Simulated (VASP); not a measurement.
Here is a VASP 6.6.1 calculation.

POSCAR

```
Ga4Sb3P
1.0
    4.1326575432      0.0000000000      0.0000000000
    0.0000000000      8.2701570826      0.0000000000
    0.0000000000      0.0000000000      5.8217780930
P Ga Sb
1 4 3
Direct
    0.0000000000      0.0000000000      0.0009949676
    0.5000000000      0.0000000000      0.7861233012
    0.0000000000      0.7707439661      0.2369145066
    0.5000000000      0.5000000000      0.7378858369
    0.0000000000      0.2292560339      0.2369145066
    0.5000000000      0.7610286719      0.5003011288
    0.0000000000      0.5000000000      0.0005646233
    0.5000000000      0.2389713281      0.5003011288
```

The input INCAR.step1:

```
ALGO = Normal
EDIFF = 1E-4
ENCUT = 520
GGA = PE
ISMEAR = -1
LASPH = True
LCHARG = False
LREAL = False
LWAVE = True
NBANDS = 46
NELM = 60
PREC = Accurate
SIGMA = 0.02
```

INCAR.step2

```
ALGO = Normal
EDIFF = 1E-6
ENCUT = 520
ISIF = 2
ISMEAR = -1
ISTART = 1
LASPH = True
LCHARG = False
LMIXTAU = True
LREAL = False
LWAVE = False
METAGGA = R2SCAN
NBANDS = 46
NELM = 60
PREC = Accurate
SIGMA = 0.02
```

File KPOINTS:

```
k-points
0
Gamma
  6 4 4
```

Potentials or basis: VASP PAW PBE potentials, release 64 (P, Ga_d, Sb).

Run with:

```sh
$ cat potpaw_PBE.64/P/POTCAR potpaw_PBE.64/Ga_d/POTCAR potpaw_PBE.64/Sb/POTCAR > POTCAR
$ cp INCAR.step1 INCAR
$ mpirun -np 1 vasp_std > vasp.out
$ cp INCAR.step2 INCAR
$ mpirun -np 1 vasp_std > vasp.out
```

(1) What does it give for the largest force?

(2) What does it give for the pressure?

Answers

(1) 0.142 eV/Å.

(2) 4.4 GPa.

Caveat: the cell stands under pressure; the PAW data sets were made with another functional, which shifts forces and pressure a little.

The r2SCAN single point behind this (8 atoms in its input) needed 16 min of wall time on one MPI rank of Intel Xeon 8259CL. The host was shared, so the time is rough.
